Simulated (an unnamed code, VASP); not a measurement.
## YbBi: VASP beside the unnamed code

Contents of INCAR:

```
PREC     = Accurate       # precision mode
ENCUT    = 690            # plane-wave cutoff, eV
EDIFF    = 1E-6           # SCF threshold, eV
ISMEAR   = 0              # smearing method
SIGMA    = 0.05           # smearing width, eV
LREAL    = False          # projectors in reciprocal space
LASPH    = True           # aspherical terms in the spheres
NELM     = 300            # most SCF steps
ALGO     = All            # electronic algorithm
ISIF     = 2              # what is computed and relaxed
LWAVE    = False          # write WAVECAR
LCHARG   = False          # write CHGCAR
GGA      = PE             # functional
NBANDS   = 47             # bands
GGA_COMPAT= False        
LMAXMIX  = 6              # l up to which the mixer works
ISEARCH  = 1            
KPAR     = 4
```

The input KPOINTS:

```
Automatic mesh
0
Gamma
  8 8 6
```

Contents of POSCAR:

```
YbBi
1.0
    4.8105136792      0.0000000000      0.0000000000
   -2.4052568396      4.1660270515      0.0000000000
    0.0000000000      0.0000000000      6.8025551369
Yb Bi
2 2
Direct
    0.3333333333      0.6666666667      0.2500000000
    0.6666666667      0.3333333333      0.7500000000
    0.0000000000      0.0000000000      0.0000000000
    0.0000000000      0.0000000000      0.5000000000
```

Input for the unnamed code:

```yaml
crystal:
  lattice:
    - [4.8105136792, 0.0, 0.0]
    - [-2.4052568396, 4.1660270515, 0.0]
    - [0.0, 0.0, 6.8025551369]
  atoms:
    - { symbol: Yb, position: [0.3333333333, 0.6666666667, 0.25] }
    - { symbol: Yb, position: [0.6666666667, 0.3333333333, 0.75] }
    - { symbol: Bi, position: [0.0, 0.0, 0.0] }
    - { symbol: Bi, position: [0.0, 0.0, 0.5] }
basis:
  ecutwfc: 420
  ecutrho_ratio: 4
kpoints:
  mp_grid: { grid: [8, 8, 6] }
hamiltonian:
  xc: pbe
scf:
  occupations: { method: gaussian, width: 0.05 }
output:
  forces: true
  stress: true
  eigenvalues: true
```

Alike in both runs: task single point; functional PBE; k mesh 8 × 8 × 6; occupations gaussian, width 0.05 eV; no spin polarisation.

|  | VASP | unnamed code |
| --- | --- | --- |
| version | VASP 6.6.1 | unnamed code |
| potentials or method | VASP PAW PBE potentials, release 64 (Yb, Bi_d) | scalar-relativistic, plane waves, PAW |
| plane-wave cutoff (eV) | 690 | 420 |
| valence electrons in the cell | 78 | 78 |

The unnamed code gave:

| Property | Result |
| --- | --- |
| gap on the k mesh at the Fermi level (eV) | none |
| pressure (GPa) | 0.0 |
| traceless stress, the component that is largest in VASP (GPa) | 0.00 |

What did VASP give for the same quantities?

gap on the k mesh at the Fermi level (eV): none; pressure (GPa): -0.2; traceless stress, the component that is largest in VASP (GPa): 0.09.

A gap of «none» marks a metal or a gap that the smearing closes.

Spin-orbit coupling is off throughout.

How long it took:

- unnamed code: 8 s of wall time on 2 threads of an Arm Neoverse V2, started by `dft run input.yaml --threads 2 --pin off --max-ram 2662MiB --backend cpu --events-out ev --progress --plain --runs-dir out`.

Each run was timed once on a shared host, so it is rough. A run may also have computed things that aren't shown. The unnamed code was a development build.
